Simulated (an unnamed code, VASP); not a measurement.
**Two plane-wave programs on NiO**

INCAR

```
PREC = Accurate ; ENCUT = 520
EDIFF = 1E-6 ; ISMEAR = 0
SIGMA = 0.05 ; LREAL = F
LASPH = T ; NELM = 150
ALGO = Normal ; ISIF = 2
LWAVE = F ; LCHARG = T
ISPIN = 2 ; MAGMOM = 1.47 0
LORBIT = 11 ; LMAXMIX = 4
GGA = PS ; LELF = T
LVHAR = T ; NBANDS = 19
```

File KPOINTS:

```
regular mesh
0
Gamma
  12 12 12
```

File POSCAR:

```
NiO
1.0
    0.0000000000      2.2277084850      2.2277084850
    2.2277084850      0.0000000000      2.2277084850
    2.2277084850      2.2277084850      0.0000000000
Ni O
1 1
Direct
    0.0000000000      0.0000000000      0.0000000000
    0.2500000000      0.2500000000      0.2500000000
```

Input for the unnamed code:

```yaml
crystal:
  lattice:
    - [0.0, 2.227708485, 2.227708485]
    - [2.227708485, 0.0, 2.227708485]
    - [2.227708485, 2.227708485, 0.0]
  atoms:
    - { symbol: Ni, position: [0.0, 0.0, 0.0], spin: 1.47 }
    - { symbol: O, position: [0.25, 0.25, 0.25] }
basis:
  ecutwfc: 420
  ecutrho_ratio: 4
kpoints:
  mp_grid: { grid: [12, 12, 12] }
hamiltonian:
  xc: pbesol
scf:
  occupations: { method: gaussian, width: 0.05 }
output:
  forces: true
  stress: true
  eigenvalues: true
  populations: true
magnetization:
  spin_polarized: true
```

Alike in both runs: task single point; functional PBEsol; k mesh 12 × 12 × 12; occupations gaussian, width 0.05 eV; collinear spin.

```csv
,VASP,unnamed code
version,VASP 6.6.1,unnamed code
potentials or method,"VASP PAW PBE potentials, release 64 (Ni, O)","scalar-relativistic, plane waves, PAW"
plane-wave cutoff (eV),520,420
valence electrons in the cell,16,24
```

|  | VASP | unnamed code | unnamed code less VASP |
| --- | --- | --- | --- |
| gap on the k mesh at the Fermi level (eV) | none | none | - |
| pressure (GPa) | -5.8 | -5.9 | -0.07 |
| net moment per atom (μB) | 0.89 | 0.91 | +0.015 |
| size of the moment on the site where the two differ most (μB) | 1.40 | 1.37 | -0.026 |

VASP's potentials were made for PBE, not for PBEsol. Site moments also hang on the region over which each program counts them. A gap of «none» marks a metal or a gap that the smearing closes. VASP's potentials hold 16 valence electrons a cell and the unnamed code's 24, so a difference there can come from the potentials and not from the codes.

Run times:

|  | unnamed code | VASP |
| --- | --- | --- |
| wall time | 3.1 s | not given |
| run on | 4 threads | 1 core |
| processor | not recorded | Intel Xeon Platinum 8488C (Sapphire Rapids) |
| launch command | `dft run input.yaml --threads 4 --pin off --max-ram 4096MiB --backend cpu --events-out ev --progress --plain --runs-dir out` | `mpirun -np 1 vasp_std > vasp.out` |

Each run was timed once on a host shared with other jobs, which can slow it. A run may also have computed things that aren't shown. The unnamed code was a development build.
